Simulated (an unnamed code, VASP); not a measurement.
**Two plane-wave programs on ZnSn**

File INCAR:

```
SYSTEM = ZnSn
PREC = Accurate
ENCUT = 500
EDIFF = 1E-6
ISMEAR = -1
SIGMA = 0.1
LREAL = .FALSE.
LASPH = .TRUE.
NELM = 120
ALGO = Normal
ISIF = 2
LWAVE = .FALSE.
LCHARG = .FALSE.
GGA = PE
NBANDS = 20
GGA_COMPAT = .FALSE.
```

KPOINTS

```
Automatic mesh
0
G
  5 5 5
  0 0 0
```

Contents of POSCAR:

```
ZnSn
1.0
    3.3659480000      0.0000000000      0.0000000000
    0.0000000000      3.3659480000      0.0000000000
    0.0000000000      0.0000000000      3.3659480000
Sn Zn
1 1
Direct
    0.0000000000      0.0000000000      0.0000000000
    0.5000000000      0.5000000000      0.5000000000
```

Input for the unnamed code:

```yaml
crystal:
  lattice:
    - [3.365948, 0.0, 0.0]
    - [0.0, 3.365948, 0.0]
    - [0.0, 0.0, 3.365948]
  atoms:
    - { symbol: Sn, position: [0.0, 0.0, 0.0] }
    - { symbol: Zn, position: [0.5, 0.5, 0.5] }
  symmetry: { tolerance: 0.0003 }
kpoints:
  mp_grid: { grid: [5, 5, 5], shift: [0, 0, 0] }
magnetization:
  spin_polarized: false
scf:
  occupations: { method: fermi_dirac }
  mixing: { algorithm: broyden, beta: 0.5, ndim: 8 }
hamiltonian:
  pseudopotentials: { kind: paw }
  xc: pbe
basis:
  ecutwfc: 420
output:
  forces: true
  stress: true
  eigenvalues: true
```

Alike in both runs: task single point; functional PBE; k mesh 5 × 5 × 5; no spin polarisation.

```csv
,VASP,unnamed code
version,VASP 6.6.1,unnamed code
potentials or method,"VASP PAW PBE potentials, release 64 (Sn_d, Zn), cutoff 500 eV",PAW plane waves
occupations,"fermi-dirac, width 0.1 eV",fermi-dirac
valence electrons in the cell,26,26
```

|  | VASP | unnamed code | unnamed code less VASP |
| --- | --- | --- | --- |
| gap on the k mesh at the Fermi level (eV) | none | none | - |
| pressure (GPa) | 10.5 | 10.4 | -0.11 |

A gap of «none» marks a metal or a gap that the smearing closes.

The k mesh is coarse, so the values compare programs but aren't converged.
